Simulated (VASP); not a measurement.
A run of VASP 6.6.1 is set up as follows.

The input INCAR:

```
PREC = Accurate
ENCUT = 500
EDIFF = 1E-6
ISMEAR = 0
SIGMA = 0.1
LREAL = F
LASPH = T
NELM = 200
ALGO = Normal
ISIF = 2
LWAVE = F
LCHARG = F
ISPIN = 2
MAGMOM = 5 -5 0 0
LORBIT = 11
LMAXMIX = 4
GGA = PS
IVDW = 12
NBANDS = 31
GGA_COMPAT = F
```

KPOINTS

```
regular mesh
0
Gamma
  6 6 4
```

File POSCAR:

```
MnS
1.0
    3.9760000000      0.0000000000      0.0000000000
   -1.9880000000      3.4433170050      0.0000000000
    0.0000000000      0.0000000000      6.4320000000
Mn S
2 2
Direct
    0.3333333330      0.6666666670      0.0000000000
    0.6666666670      0.3333333330      0.5000000000
    0.3333333330      0.6666666670      0.3850000000
    0.6666666670      0.3333333330      0.8850000000
```

Potentials or basis: VASP PAW PBE potentials, release 64 (Mn_pv, S).

Launch:

```sh
$ cat potpaw_PBE.64/Mn_pv/POTCAR potpaw_PBE.64/S/POTCAR > POTCAR
$ mpirun -np 1 vasp_std > vasp.out
```

Problem. Estimate the net moment.

Solution. 0.00 μB per cell.

Problem. What does it give for the dispersion energy per atom?

Solution. -0.286 eV.

Forces in eV/Å, atoms in the order of the input:
```
Mn   0.000  0.000  0.530
Mn   0.000  0.000  0.530
S    0.000  0.000 -0.530
S    0.000  0.000 -0.530
```

Caveat: the cell stands under tension; the antiferromagnetic order is the one typed at the start, and another may lie lower; the PAW data sets were made with another functional, which shifts forces and pressure a little.

Run time: the PBEsol+D3(BJ) single point behind this (4 atoms in its input) took 2.1 min (wall time) on one MPI rank of Intel Xeon 8481C. The host was shared, so the time is rough.
